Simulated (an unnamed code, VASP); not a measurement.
## Sb: VASP beside the unnamed code

File INCAR:

```
SYSTEM = Sb
ALGO = Normal
EDIFF = 1E-7
EDIFFG = -0.04
ENCUT = 500
GGA = PS
GGA_COMPAT = .FALSE.
IBRION = 2
ISIF = 3
ISMEAR = 0
LASPH = .TRUE.
LCHARG = .FALSE.
LREAL = .FALSE.
LWAVE = .FALSE.
NELM = 120
NELMIN = 4
NSW = 90
PREC = Accurate
SIGMA = 0.1
```

KPOINTS

```
k-points
0
G
  6 6 4
  0 0 0
```

Contents of POSCAR:

```
Sb
1.0
    4.9929089794      0.0000000000      0.0000000000
   -2.4964544897      4.3239860149      0.0000000000
    0.0000000000      0.0000000000      6.3466107769
Sb
4
Direct
    0.0000000000      0.0000000000      0.2500000000
    0.0000000000      0.0000000000      0.7500000000
    0.3333333333      0.6666666667      0.7500000000
    0.6666666667      0.3333333333      0.2500000000
```

Input for the unnamed code:

```yaml
crystal:
  lattice:
    - [4.9929089794, 0.0, 0.0]
    - [-2.4964544897, 4.3239860149, 0.0]
    - [0.0, 0.0, 6.3466107769]
  atoms:
    - { symbol: Sb, position: [0.0, 0.0, 0.25] }
    - { symbol: Sb, position: [0.0, 0.0, 0.75] }
    - { symbol: Sb, position: [0.3333333333, 0.6666666667, 0.75] }
    - { symbol: Sb, position: [0.6666666667, 0.3333333333, 0.25] }
basis:
  ecutwfc: 420
kpoints:
  mp_grid: { grid: [6, 6, 4] }
hamiltonian:
  xc: pbesol
scf:
  occupations: { method: gaussian, width: 0.1 }
  lower_state_search: "off"
output:
  forces: true
  stress: true
  eigenvalues: true
relax:
  adjacent_minimum: "off"
  f_tol: 0.04
  max_steps: 70
  cell: { stress_tol: 0.4 }
```

Alike in both runs: task relaxation of cell and atoms; functional PBEsol; k mesh 6 × 6 × 4; occupations gaussian, width 0.1 eV; no spin polarisation.

|  | VASP | unnamed code |
| --- | --- | --- |
| version | VASP 6.6.1 | unnamed code |
| potentials or method | VASP PAW PBE potentials, release 64 (Sb) | scalar-relativistic, plane waves, PAW |
| plane-wave cutoff (eV) | 500 | 420 |
| valence electrons in the cell | 20 | 60 |

```tsv
	VASP	unnamed code	unnamed code less VASP
gap on the k mesh at the Fermi level, each at its own relaxed structure (eV)	none	none	-
relaxed volume (Å³/atom)	33.42	33.34	-0.078
relaxed length of the cell vector where the two differ most in proportion (Å)	5.044	5.037	-0.0074
```

VASP's potentials were made for PBE, not for PBEsol. A gap of «none» marks a metal or a gap that the smearing closes. VASP's potentials hold 20 valence electrons a cell and the unnamed code's 60, so a difference there can come from the potentials and not from the codes.

Spin-orbit coupling is off throughout.
